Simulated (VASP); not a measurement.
Wanted: the native input for a VASP 6.6.1 run.

```yaml
Task: single point
Functional: LDA
Potentials_or_basis: VASP PAW LDA potentials, release 64 (Sr_sv)
Cutoff: 520 eV
k_mesh: 10 × 10 × 5
Occupations: fermi-dirac, width 0.08 eV
Spin: no spin polarisation
Dipole_correction: no
Further_INCAR_settings: ALGO = Normal; EDIFF = 1e-07; NBANDS = 17
```

The structure of Sr lies in POSCAR:

```
Sr
1.0
    4.2669002185      0.0000000000      0.0000000000
   -2.1334501093      3.6952439846      0.0000000000
    0.0000000000      0.0000000000      7.0500000000
Sr
2
Direct
    0.3333333333      0.6666666667      0.2500000000
    0.6666666667      0.3333333333      0.7500000000
```

This isn't the form of Sr at room conditions, which is fcc.

This cell differs from its parent crystal: equal xx and yy strain of -1 %.

The input as run:

INCAR

```
ALGO = Normal
EDIFF = 1E-7
ENCUT = 520
ISIF = 2
ISMEAR = -1
LASPH = T
LCHARG = T
LELF = T
LREAL = F
LVHAR = T
LWAVE = F
NBANDS = 17
NELM = 80
PREC = Accurate
SIGMA = 0.08
```

KPOINTS

```
k-points
0
Gamma
  10 10 5
```

Potentials or basis: VASP PAW LDA potentials, release 64 (Sr_sv).

Launch:

```console
$ cat potpaw_LDA.64/Sr_sv/POTCAR > POTCAR
$ mpirun -np 1 vasp_std > vasp.out
```

Results of the run:

* Pressure: -1.4 GPa
* Band gap on the k mesh: zero (bands 10 and 11 overlap by 0.13 eV)

Caveat: the cell differs from its parent crystal (equal xx and yy strain of -1 %).

It took 57 s on 1 thread of Intel Xeon 8481C, on a shared host, peak memory 0.22 GiB.
